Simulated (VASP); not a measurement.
SbAs, 2 atoms in the cell. The cell holds a slab with vacuum, 2 atoms: a = 3.791 Å, b = 3.791 Å, c = 16.000 Å, α = 90.00°, β = 90.00°, γ = 90.00°.  This cell differs from its parent crystal: plane stretched by 0.97.

* Program: VASP 6.6.1
* Task: single point
* Functional: PBE
* Potentials or basis: VASP PAW PBE potentials, release 64 (As, Sb)
* Cutoff: 400 eV
* k mesh: 9 × 9 × 1
* Occupations: fermi-dirac, width 0.02 eV
* Spin: no spin polarisation
* Dipole correction: yes
* Further INCAR settings: ALGO = Normal; EDIFF = 1e-06; NBANDS = 12; NELMDL = -8

Potentials or basis: VASP PAW PBE potentials, release 64 (As, Sb).

Launch:

```sh
$ cat potpaw_PBE.64/As/POTCAR potpaw_PBE.64/Sb/POTCAR > POTCAR
$ mpirun -np 1 vasp_std > vasp.out
```

Hardware: 1 thread of Intel Xeon 8481C, with other jobs on the host.

Estimate the wall time of this run.

Run time: 52 s on 1 thread of Intel Xeon 8481C, on a shared host, peak memory 0.27 GiB. Counts: scf iterations 23, k points 15.
